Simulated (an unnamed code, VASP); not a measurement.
## I: VASP and the unnamed code over several settings

```
I
1.0
     3.63503   -2.39502    0.00000
     3.63503    2.39502    0.00000
     0.00000    0.00000    9.79344
I
4
Cartesian
  3.6350 -0.7152 3.7646
  3.6350 1.6799 1.1321
  3.6350 0.7152 6.0288
  3.6350 -1.6799 8.6613
```

Single points on this cell with VASP 6.6.1 and the unnamed code. Each row is one pair of runs. Alike in all rows: spin: off; VASP's potentials, cutoff: VASP PAW PBE potentials, release 64 (I), 520 eV.

| level | k mesh | smearing | unnamed code's potentials, cutoff | gap on the k mesh at the Fermi level (eV), VASP | gap on the k mesh at the Fermi level (eV), the unnamed code | least direct gap on the mesh (eV), VASP | least direct gap on the mesh (eV), the unnamed code | pressure (GPa), VASP | pressure (GPa), the unnamed code |
| --- | --- | --- | --- | --- | --- | --- | --- | --- | --- |
| PBE-based screened hybrid | 4 × 4 × 2 | fermi-dirac, width 0.05 eV | unnamed-code PAW, 420 eV | 1.79 | 1.79 | 1.96 | 1.96 | 1.0 | 1.1 |
| PBE | 2 × 2 × 1 | fermi-dirac, width 0.05 eV | unnamed-code PAW, 420 eV | 1.33 | 1.32 | 1.41 | 1.41 | 1.7 | 1.8 |
| BLYP | 7 × 7 × 3 | fermi-dirac, width 0.05 eV | unnamed-code PAW, 420 eV | 1.32 | 1.32 | 1.41 | 1.40 | 3.9 | 3.9 |
| PBE | 7 × 7 × 3 | gaussian, width 0.012 eV | unnamed-code PAW, 420 eV | 1.33 | 1.33 | 1.41 | 1.41 | 1.7 | 1.8 |
| PBE | 7 × 7 × 3 | gaussian, width 0.013 eV | unnamed-code PAW, 420 eV | 1.33 | 1.33 | 1.41 | 1.41 | 1.7 | 1.8 |
| PBE | 7 × 7 × 3 | gaussian, width 0.014 eV | unnamed-code PAW, 420 eV | 1.33 | 1.33 | 1.41 | 1.41 | 1.7 | 1.8 |
| PBE | 7 × 7 × 3 | gaussian, width 0.015 eV | unnamed-code PAW, 420 eV | 1.33 | 1.33 | 1.41 | 1.41 | 1.7 | 1.8 |
| r2SCAN | 4 × 4 × 2 | fermi-dirac, width 0.05 eV | unnamed-code PAW, 500 eV | 1.51 | 1.52 | 1.66 | 1.67 | 1.2 | 1.3 |

Gap on the k mesh at the fermi level (eV): the two programs differ by at most 0.01; least direct gap on the mesh (eV): the two programs differ by at most 0.013; pressure (GPa): the two programs differ by at most 0.11.

VASP's potentials hold 28 valence electrons a cell and the unnamed code's 68, so a difference there can come from the potentials and not from the codes.

The k mesh is coarse in some rows, so the values compare programs but aren't converged. Spin-orbit coupling is off throughout. Noted on the unnamed code's runs: odd divisions of the mesh miss points on the zone boundary, where band edges often lie, so the gap on the mesh can be too wide.

Wall times: PBE single point in the unnamed code (5 runs), 0.94 to 3 s each on 2 threads; BLYP single point in the unnamed code, 6.4 s on 2 threads. Between them, the runs used 1 to 2 threads of various AMD EPYC, Arm Neoverse and Intel Xeon processors. The hosts were shared with other jobs. The unnamed code was a development build.
